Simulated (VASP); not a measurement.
OsBr2, a slab with vacuum:

```
CELL_PARAMETERS angstrom
3.79354 0.00000 0.00000
-1.89677 3.28530 0.00000
0.00000 0.00000 30.15072
ATOMIC_POSITIONS crystal
Os 0.00000 0.00000 0.29850
Br 0.33333 0.66667 0.34107
Br 0.66667 0.33333 0.25593
```

Base run:

```yaml
Program: VASP 6.6.1
Functional: PBE
Potentials_or_basis: VASP PAW PBE potentials, release 64 (Os, Br)
Cutoff: 520 eV
k_mesh: 12 × 12 × 1
Occupations: gaussian, width 0.01 eV
Spin: no spin polarisation
```

Its results: band gap on the k mesh 1.21 eV; largest force 0.018 eV/Å.

The run is repeated on the same cell with these changes: functional from PBE to r2SCAN; further incar settings from ALGO = Normal; EDIFF = 1e-06; NBANDS = 18 to ALGO = Normal; EDIFF = 1e-07; NBANDS = 18. What comes out?

Band gap on the k mesh 1.66 eV; largest force 0.058 eV/Å.

Caveats: spin-orbit coupling is left out, which moves the levels of the heavy elements; the PAW data sets were made with another functional, which shifts forces and pressure a little (at least some runs).

A k mesh can miss the band edges.

Wall time of the runs with 3 atoms in the input: PBE single point, 4.2 min; r2SCAN single point, 36 min. They ran on one MPI rank of Intel Xeon 8259CL. Launch command: `mpirun -np 1 vasp_std > vasp.out`. The times give a sense of scale, and aren't a controlled comparison. The hosts were shared with other jobs.
